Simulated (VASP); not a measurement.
Set up this calculation in VASP 6.6.1, as the native input.

```yaml
Task: electric field gradients
Functional: PBE
Potentials_or_basis: VASP PAW PBE potentials, release 64 (Ca_sv, Nb_sv, O, F)
Cutoff: 520 eV
k_mesh: 5 × 5 × 5
Occupations: fermi-dirac, width 0.05 eV
Spin: no spin polarisation
Dipole_correction: no
Further_INCAR_settings: LREAL = Auto; ALGO = Normal; EDIFF = 1e-08; NBANDS = 106
```

The structure of Ca2Nb2O6F lies in POSCAR:

```
Ca2Nb2O6F
1.0
    0.0000000000      5.2102500000      5.2102500000
    5.2102500000      0.0000000000      5.2102500000
    5.2102500000      5.2102500000      0.0000000000
Ca Nb O F
4 4 12 2
Direct
    0.1250000000      0.1250000000      0.1250000000
    0.6250000000      0.1250000000      0.1250000000
    0.1250000000      0.1250000000      0.6250000000
    0.1250000000      0.6250000000      0.1250000000
    0.6250000000      0.6250000000      0.6250000000
    0.1250000000      0.6250000000      0.6250000000
    0.6250000000      0.6250000000      0.1250000000
    0.6250000000      0.1250000000      0.6250000000
    0.6700000000      0.3300000000      0.3300000000
    0.5800000000      0.9200000000      0.5800000000
    0.3300000000      0.6700000000      0.6700000000
    0.9200000000      0.5800000000      0.9200000000
    0.3300000000      0.6700000000      0.3300000000
    0.5800000000      0.5800000000      0.9200000000
    0.6700000000      0.3300000000      0.6700000000
    0.9200000000      0.9200000000      0.5800000000
    0.5800000000      0.9200000000      0.9200000000
    0.3300000000      0.3300000000      0.6700000000
    0.9200000000      0.5800000000      0.5800000000
    0.6700000000      0.6700000000      0.3300000000
    0.0000000000      0.0000000000      0.0000000000
    0.2500000000      0.2500000000      0.2500000000
```

These files were run (other wordings do the same):

INCAR

```
PREC = Accurate
ENCUT = 520
EDIFF = 1E-8
ISMEAR = -1
SIGMA = 0.05
LREAL = Auto
LASPH = True
NELM = 80
ALGO = Normal
ISIF = 2
LWAVE = False
LCHARG = False
GGA = PE
LEFG = True
NBANDS = 106
```

KPOINTS

```
regular mesh
0
Gamma
  5 5 5
```

Potentials or basis: VASP PAW PBE potentials, release 64 (Ca_sv, Nb_sv, O, F).

The run is started by

```sh
$ cat potpaw_PBE.64/Ca_sv/POTCAR potpaw_PBE.64/Nb_sv/POTCAR potpaw_PBE.64/O/POTCAR potpaw_PBE.64/F/POTCAR > POTCAR
$ mpirun -np 1 vasp_std > vasp.out
```

It gave:

- Pressure: 26.2 GPa
- Largest force: 4.206 eV/Å
- Band gap on the k mesh: zero (bands 89 and 90 overlap by 0.13 eV)
- Largest electric field gradient by atom: Ca -28.4; Nb -141.5; O -27.1; F +0.0 V/Å²

Caveat: the cell stands under pressure; without QUAD_EFG the Cq values of the log hold for a quadrupole moment of 1 mb, not for the nuclei; forces of over 1 eV/Å act on the atoms, so gaps and moduli don't describe the material at rest.

Wall time 17 min on 1 thread of Intel(R) Xeon(R) Processor (Emerald Rapids) (shared host), peak memory 0.55 GiB.
